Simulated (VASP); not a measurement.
# NbTe2 in VASP: notebook

NbTe2 is run at these levels: LDA; tasks: single point.

Program: VASP 6.6.1. These are calculated values, not measurements. Logs are shortened: lines on timing, memory, paths and dates and some standing lists are left out, and cuts for length are marked.

### 1 The cell of the first run

Symmetry: P-3m1, No. 164, trigonal system. The conventional cell has a = 3.720 Å, b = 3.720 Å, c = 7.148 Å, α = 90.00°, β = 90.00°, γ = 120.00°. Within 3.8 Å of Nb (site symmetry -3m) lie 6 Te at 2.81 Å and 6 Nb at 3.72 Å. Within 3.8 Å of Te (site symmetry 3m) lie 3 Nb at 2.81 Å and 6 Te at 3.72 Å.

### 2 Single point, LDA

The input, INCAR:

```
SYSTEM = NbTe2
PREC = Accurate
ENCUT = 500
EDIFF = 1E-6
ISMEAR = 1
SIGMA = 0.1
LREAL = .False.
LASPH = .True.
NELM = 120
ALGO = Normal
ISIF = 2
LWAVE = .False.
LCHARG = .False.
GGA = CA
NBANDS = 20
GGA_COMPAT = .False.
```

The input, KPOINTS:

```
Automatic mesh
0
Gamma
  6 6 3
  0 0 0
```

The input, POSCAR:

```
NbTe2
1.0
    3.7204640000      0.0000000000      0.0000000000
   -1.8602320000      3.2220160000      0.0000000000
    0.0000000000      0.0000000000      7.1482660000
Nb Te
1 2
Direct
    0.0000000000      0.0000000000      0.0000000000
    0.6666666667      0.3333333333      0.7456320000
    0.3333333333      0.6666666667      0.2543680000
```

Potentials or basis: VASP PAW LDA potentials, release 64 (Nb_sv, Te).

Run with:

```console
> cat potpaw_LDA.64/Nb_sv/POTCAR potpaw_LDA.64/Te/POTCAR > POTCAR
> mpirun -np 1 vasp_std > vasp.out
```

OUTCAR:

```text
SYSTEM = NbTe2
   PREC = Accurate
   ENCUT = 500
   EDIFF = 1E-6
   ISMEAR = 1
   LREAL = .False.
   LASPH = .True.
   NELM = 120
   ISIF = 2
   GGA = CA

 ion  position               nearest neighbor table
   1  0.000  0.000  0.000-   3 2.81   2 2.81   3 2.81   2 2.81   2 2.81   3 2.81
   2  0.667  0.333  0.746-   1 2.81   1 2.81   1 2.81
   3  0.333  0.667  0.254-   1 2.81   1 2.81   1 2.81

  LATTYP: Found a hexagonal cell.
 ALAT       =     3.7204640000
 C/A-ratio  =     1.9213372311

  Lattice vectors:

 A1 = (   3.7204640000,   0.0000000000,   0.0000000000)
 A2 = (  -1.8602320000,   3.2220160000,   0.0000000000)
 A3 = (   0.0000000000,   0.0000000000,   7.1482660000)

Analysis of symmetry for initial positions (statically):
=====================================================================
 Subroutine PRICEL returns:
 Original cell was already a primitive cell.

 Routine SETGRP: Setting up the symmetry group for a
 hexagonal supercell.

 Subroutine GETGRP returns: Found 12 space group operations
 (whereof 12 operations were pure point group operations)
 out of a pool of 24 trial point group operations.

The static configuration has the point symmetry D_3d.

Analysis of symmetry for dynamics (positions and initial velocities):
=====================================================================
 Subroutine PRICEL returns:
 Original cell was already a primitive cell.

 Routine SETGRP: Setting up the symmetry group for a
 hexagonal supercell.

 Subroutine GETGRP returns: Found 12 space group operations
 (whereof 12 operations were pure point group operations)
 out of a pool of 24 trial point group operations.

The dynamic configuration has the point symmetry D_3d.

 Subroutine INISYM returns: Found 12 space group operations
 (whereof 12 operations are pure point group operations),
 and found     1 'primitive' translations

----------------------------------------------------------------------------------------

                                     Primitive cell

  volume of cell :      85.6891

  direct lattice vectors                    reciprocal lattice vectors
     3.720464000  0.000000000  0.000000000     0.268783679  0.155182345  0.000000000
    -1.860232000  3.222016000  0.000000000     0.000000000  0.310364691  0.000000000
     0.000000000  0.000000000  7.148266000     0.000000000  0.000000000  0.139894067

  length of vectors
     3.720464000  3.720463707  7.148266000     0.310364667  0.310364691  0.139894067

  position of ions in fractional coordinates (direct lattice)
     0.000000000  0.000000000  0.000000000
     0.666666667  0.333333333  0.745632000
     0.333333333  0.666666667  0.254368000

  ion indices of the primitive-cell ions
   primitive index   ion index
                 1           1
                 2           2
                 3           3

----------------------------------------------------------------------------------------

 KPOINTS: Automatic mesh

Automatic generation of k-mesh.
 Grid dimensions read from file:
 generate k-points for:    6    6    3

 Generating k-lattice:

  Cartesian coordinates                     Fractional coordinates (reciprocal lattice)
     0.044797280  0.025863724  0.000000000     0.166666667  0.000000000  0.000000000
     0.000000000  0.051727448  0.000000000     0.000000000  0.166666667  0.000000000
     0.000000000  0.000000000  0.046631356     0.000000000  0.000000000  0.333333333

  Length of vectors
     0.051727444  0.051727448  0.046631356

  Shift w.r.t. Gamma in fractional coordinates (k-lattice)
     0.000000000  0.000000000  0.000000000

 Subroutine IBZKPT returns following result:
 ===========================================

 Found     17 irreducible k-points:

 Following reciprocal coordinates:
            Coordinates               Weight
  0.000000  0.000000  0.000000      1.000000
  0.166667  0.000000  0.000000      6.000000
  0.333333  0.000000  0.000000      6.000000
  0.500000  0.000000  0.000000      3.000000
  0.166667  0.166667  0.000000      6.000000
  0.333333  0.166667  0.000000     12.000000
[... 9 lines left out ...]
 -0.166667  0.500000  0.333333     12.000000
  0.333333  0.333333  0.333333      4.000000
   k-points           NKPTS =     17   k-points in BZ     NKDIM =     17   number of bands    NBANDS=     20
   number of dos      NEDOS =    301   number of ions     NIONS =      3
   total plane-waves  NPLWV =  42336
   dimension x,y,z NGX =    28 NGY =   28 NGZ =   54
   dimension x,y,z NGXF=    56 NGYF=   56 NGZF=  108
   ions per type =               1   2
   NGX,Y,Z   is equivalent  to a cutoff of  12.51, 12.51, 12.56 a.u.
   NGXF,Y,Z  is equivalent  to a cutoff of  25.02, 25.02, 25.12 a.u.
 SYSTEM =  NbTe2
   PREC   = accura    normal or accurate (medium, high low for compatibility)
   ISTART =      0    job   : 0-new  1-cont  2-samecut
   ICHARG =      2    charge: 1-file 2-atom 10-const
   ISPIN  =      1    spin polarized calculation?
   LNONCOLLINEAR =      F non collinear calculations
   LSORBIT =      F    spin-orbit coupling
   LASPH  =      T    aspherical Exc in radial PAW
   ENCUT  =  500.0 eV  36.75 Ry    6.06 a.u.   6.78  6.78 13.03*2*pi/ulx,y,z
   NELM   =    120;   NELMIN=  2; NELMDL= -5     # of ELM steps
   EDIFF  = 0.1E-05   stopping-criterion for ELM
   LREAL  =      F    real-space projection
   EDIFFG = 0.1E-04   stopping-criterion for IOM
   NSW    =      0    number of steps for IOM
   IBRION =     -1    ionic relax: 0-MD 1-quasi-New 2-CG
   NFREE  =      0    steps in history (QN), initial steepest desc. (CG)
   ISIF   =      2    stress and relaxation
   ISYM   =      2    0-nonsym 1-usesym 2-fastsym
   POTIM  = 0.5000    time-step for ionic-motion
   TEBEG  =    0.0;   TEEND  =   0.0 temperature during run
   PSTRESS=    0.0 pullay stress
   NELECT =      25.0000    total number of electrons
   NUPDOWN=      -1.0000    fix difference up-down
   EMIN   =  10.00;   EMAX   =-10.00  energy-range for DOS
   EFERMI =   0.00;   METHOD = LEGACY
   ISMEAR =     1;   SIGMA  =   0.10  broadening in eV -4-tet -1-fermi 0-gaus
   EFERMI_NEDOS =   21; number of points for ismear=-14 and -15
   IALGO  =     38    algorithm
   IMIX   =      4    mixing-type and parameters
     AMIX     =   0.40;   BMIX     =  1.00
     AMIX_MAG =   1.60;   BMIX_MAG =  1.00
  volume/ion in A,a.u.               =      28.56       192.75
  Fermi-wavevector in a.u.,A,eV,Ry     =   1.085791  2.051848 16.040488  1.178943
  Thomas-Fermi vector in A             =   2.221913
   LORBIT       =      0    0 simple, 1 ext, 2 COOP (PROOUT), +10 PAW based schemes
   GGA     = CA    functional components
   LHFCALC =     F    Hartree Fock is set to
   AEXX    =    0.0000 exact exchange contribution
   IVDW    =     0    specifies the selected vdW correction
   LEPSILON=     F    determine dielectric tensor
   LRPA    =     F    only Hartree local field effects (RPA)
 non-spin polarized calculation
 Methfessel and Paxton  Order N= 1 SIGMA  =   0.10
  energy-cutoff  :      500.00
  volume of cell :       85.69
 maximum number of plane-waves:      2192
 NGX is ok and might be reduce to    28
   NGX = 13   NGY = 13   NGZ = 27

 number of electron      24.9999999 magnetization

 Free energy of the ion-electron system (eV)
  ---------------------------------------------------
  ext. energy  EPLUGINS =         0.00000000
  ---------------------------------------------------
  free energy    TOTEN  =       -20.05277503 eV

  energy without entropy =      -20.04866235  energy(sigma->0) =      -20.05140413

 E-fermi :   6.9163     XC(G=0): -10.0203

 val. band max:        6.9058341117   @ k =  -0.1667   0.5000   0.3333
 cond. band min:       7.0542386486   @ k =   0.1667   0.1667   0.3333
 fundamental gap:      0.1484045369
 Fermi energy:         6.9163061904

 k-point     1 :       0.0000    0.0000    0.0000
  band No.  band energies     occupation
      1     -48.2076      2.00000
      2     -24.4222      2.00000
      3     -24.4222      2.00000
      4     -24.3827      2.00000
      5      -5.6148      2.00000
      6      -4.4907      2.00000
[... 12 lines left out ...]
     19      12.1411      0.00000
     20      14.8590      0.00000

 k-point     2 :       0.1667    0.0000    0.0000
  band No.  band energies     occupation
      1     -48.2055      2.00000
      2     -24.4524      2.00000
      3     -24.4291      2.00000
      4     -24.3756      2.00000
      5      -5.2908      2.00000
      6      -4.3430      2.00000
[... 12 lines left out ...]
     19      13.3305      0.00000
     20      14.6218      0.00000

 k-point     3 :       0.3333    0.0000    0.0000
  band No.  band energies     occupation
      1     -48.2014      2.00000
      2     -24.5121      2.00000
      3     -24.4429      2.00000
      4     -24.3615      2.00000
      5      -4.4913      2.00000
      6      -4.0036      2.00000
[... 12 lines left out ...]
     19      12.5481      0.00000
     20      13.2368      0.00000

 k-point     4 :       0.5000    0.0000    0.0000
  band No.  band energies     occupation
      1     -48.1993      2.00000
      2     -24.5417      2.00000
      3     -24.4498      2.00000
      4     -24.3545      2.00000
      5      -3.9826      2.00000
      6      -3.7700      2.00000
[... 12 lines left out ...]
     19      12.6903      0.00000
     20      13.3594      0.00000

 k-point     5 :       0.1667    0.1667    0.0000
  band No.  band energies     occupation
      1     -48.2024      2.00000
      2     -24.4915      2.00000
      3     -24.4453      2.00000
      4     -24.3651      2.00000
      5      -4.7190      2.00000
      6      -4.0972      2.00000
[... 12 lines left out ...]
     19      13.5465      0.00000
     20      13.9676      0.00000
[... 192 lines left out ...]
      6      -4.2572      2.00000
[... 12 lines left out ...]
     19      13.9338      0.00000
     20      14.3630      0.00000

 k-point    15 :       0.3333    0.1667    0.3333
  band No.  band energies     occupation
      1     -48.1993      2.00000
      2     -24.5262      2.00000
      3     -24.4655      2.00000
      4     -24.3545      2.00000
      5      -3.9456      2.00000
      6      -3.8370      2.00000
[... 12 lines left out ...]
     19      12.7097      0.00000
     20      13.9127      0.00000

 k-point    16 :      -0.1667    0.5000    0.3333
  band No.  band energies     occupation
      1     -48.1993      2.00000
      2     -24.5262      2.00000
      3     -24.4655      2.00000
      4     -24.3545      2.00000
      5      -4.0280      2.00000
      6      -3.7433      2.00000
[... 12 lines left out ...]
     19      12.7768      0.00000
     20      13.4120      0.00000

 k-point    17 :       0.3333    0.3333    0.3333
  band No.  band energies     occupation
      1     -48.1982      2.00000
      2     -24.5050      2.00000
      3     -24.5050      2.00000
      4     -24.3511      2.00000
      5      -3.6923      2.00000
      6      -3.6923      2.00000
[... 12 lines left out ...]
     19      13.1829      0.00000
     20      13.1829      0.00000

------------------------ aborting loop because EDIFF is reached ----------------------------------------

  FORCE on cell =-STRESS in cart. coord.  units (eV):
  Direction    XX          YY          ZZ          XY          YZ          ZX
  --------------------------------------------------------------------------------------
  -------------------------------------------------------------------------------------
  Total       -2.9491537     -2.9491531     -2.2910141      0.0000000     -0.0000000      0.0000000
  in kB      -55.1419971    -55.1419856    -42.8363879      0.0000000     -0.0000000      0.0000000
  external PRESSURE =     -51.0401235 kB  Pullay stress =       0.0000000 kB

 VOLUME and BASIS-vectors are now :
 -----------------------------------------------------------------------------
  energy-cutoff  :      500.00
  volume of cell :       85.69
      direct lattice vectors                 reciprocal lattice vectors
     3.720464000  0.000000000  0.000000000     0.268783679  0.155182345  0.000000000
    -1.860232000  3.222016000  0.000000000     0.000000000  0.310364691  0.000000000
     0.000000000  0.000000000  7.148266000     0.000000000  0.000000000  0.139894067

 POSITION                                       TOTAL-FORCE (eV/Angst)
 -----------------------------------------------------------------------------------
      0.00000      0.00000      0.00000        -0.000000      0.000000      0.000000
      1.86023      1.07401      5.32998        -0.000000     -0.000000      0.287641
     -0.00000      2.14801      1.81829         0.000000      0.000000     -0.287641
 -----------------------------------------------------------------------------------
    total drift:                               -0.000000     -0.000000      0.000000

  FREE ENERGIE OF THE ION-ELECTRON SYSTEM (eV)
  ---------------------------------------------------
  free  energy   TOTEN  =       -20.0527750253 eV

  energy  without entropy=      -20.0486623470  energy(sigma->0) =      -20.05140413
```

Wall time 24 s (1 thread of Intel Xeon 8481C, shared host); peak memory 0.17 GiB.

What came out:

* Free energy: -20.0528 eV
* Pressure: -5.1 GPa
* Largest force: 0.288 eV/Å
* Band gap on the k mesh: zero (an odd number of electrons rules out a gap without spin polarisation)

Forces in eV/Å, atoms in the order of the input:
```
Nb   0.000  0.000  0.000
Te   0.000  0.000  0.288
Te   0.000  0.000 -0.288
```

Caveat: the cell stands under tension; spin-orbit coupling is left out, which moves the levels of the heavy elements; an odd number of electrons without spin polarisation forces a metal; a magnetic or distorted state may lie lower.

### 3 Single point, LDA

The input, INCAR:

```
PREC     = Accurate       # precision mode
ENCUT    = 500            # plane-wave cutoff, eV
EDIFF    = 1E-6           # SCF threshold, eV
ISMEAR   = 1              # smearing method
SIGMA    = 0.1            # smearing width, eV
LREAL    = F              # projectors in reciprocal space
LASPH    = T              # aspherical terms in the spheres
NELM     = 120            # most SCF steps
ALGO     = Normal         # electronic algorithm
ISIF     = 2              # what is computed and relaxed
LWAVE    = F              # write WAVECAR
LCHARG   = F              # write CHGCAR
NBANDS   = 20             # bands
GGA_COMPAT= F
```

The input, KPOINTS:

```
regular mesh
0
Gamma
  6 6 3
```

POSCAR, as its differences from that of step 2:

```diff
@@ -10,2 +10,2 @@
     0.6666666667      0.3333333333      0.7456320000
-    0.3333333333      0.6666666667      0.2543680000
+    0.3333333333      0.6666666667      0.2508706483
```

Potentials or basis: VASP PAW LDA potentials, release 64 (Nb_sv, Te).

Run with:

```console
> cat potpaw_LDA.64/Nb_sv/POTCAR potpaw_LDA.64/Te/POTCAR > POTCAR
> mpirun -np 1 vasp_std > vasp.out
```

OUTCAR:

```text
PREC = Accurate
   ENCUT = 500
   EDIFF = 1E-6
   ISMEAR = 1
   LREAL = F
   LASPH = T
   NELM = 120
   ISIF = 2

 ion  position               nearest neighbor table
   1  0.000  0.000  0.000-   3 2.80   3 2.80   3 2.80   2 2.81   2 2.81   2 2.81
   2  0.667  0.333  0.746-   1 2.81   1 2.81   1 2.81
   3  0.333  0.667  0.251-   1 2.80   1 2.80   1 2.80

  LATTYP: Found a hexagonal cell.
 ALAT       =     3.7204640000
 C/A-ratio  =     1.9213372311

[... 574 lines left out ...]

  FORCE on cell =-STRESS in cart. coord.  units (eV):
  Direction    XX          YY          ZZ          XY          YZ          ZX
  --------------------------------------------------------------------------------------
  -------------------------------------------------------------------------------------
  Total       -2.7407690     -2.7407684     -1.8415411      0.0000000      0.0000000      0.0000000
  in kB      -51.2457100    -51.2456992    -34.4323370      0.0000000      0.0000000      0.0000000
  external PRESSURE =     -45.6412487 kB  Pullay stress =       0.0000000 kB

 VOLUME and BASIS-vectors are now :
 -----------------------------------------------------------------------------
  energy-cutoff  :      500.00
  volume of cell :       85.69
      direct lattice vectors                 reciprocal lattice vectors
     3.720464000  0.000000000  0.000000000     0.268783679  0.155182345  0.000000000
    -1.860232000  3.222016000  0.000000000     0.000000000  0.310364691  0.000000000
     0.000000000  0.000000000  7.148266000     0.000000000  0.000000000  0.139894067

 POSITION                                       TOTAL-FORCE (eV/Angst)
 -----------------------------------------------------------------------------------
      0.00000      0.00000      0.00000        -0.000000      0.000000     -0.198754
      1.86023      1.07401      5.32998         0.000000      0.000000      0.265645
     -0.00000      2.14801      1.79329        -0.000000     -0.000000     -0.066891
 -----------------------------------------------------------------------------------
    total drift:                                0.000000     -0.000000     -0.000031

  FREE ENERGIE OF THE ION-ELECTRON SYSTEM (eV)
  ---------------------------------------------------
  free  energy   TOTEN  =       -20.0572362588 eV

  energy  without entropy=      -20.0532444931  energy(sigma->0) =      -20.05590567
```

It took 29 s on 1 thread of Intel Xeon 8481C, shared host; peak memory 0.18 GiB.

Results:

* Free energy: -20.0572 eV
* Pressure: -4.6 GPa
* Largest force: 0.266 eV/Å
* Band gap on the k mesh: zero (an odd number of electrons rules out a gap without spin polarisation)

Forces on the atoms (eV/Å):
```
Nb   0.000  0.000 -0.199
Te   0.000  0.000  0.266
Te   0.000  0.000 -0.067
```

Levels at points of the mesh, in eV from the Fermi level:
```tsv
k point	band 11	band 12	band 13	band 14	band 15	band 16
(0.00, 0.00, 0.00)	-0.43	-0.03	-0.03	0.91	0.91	3.51
(0.50, 0.00, 0.00)	-2.45	-0.91	-0.75	1.30	1.77	2.81
```

Caveat: the cell stands under tension; spin-orbit coupling is left out, which moves the levels of the heavy elements; an odd number of electrons without spin polarisation forces a metal; a magnetic or distorted state may lie lower.

The gap in the log of VASP goes by the Fermi energy; the results here count the filled bands.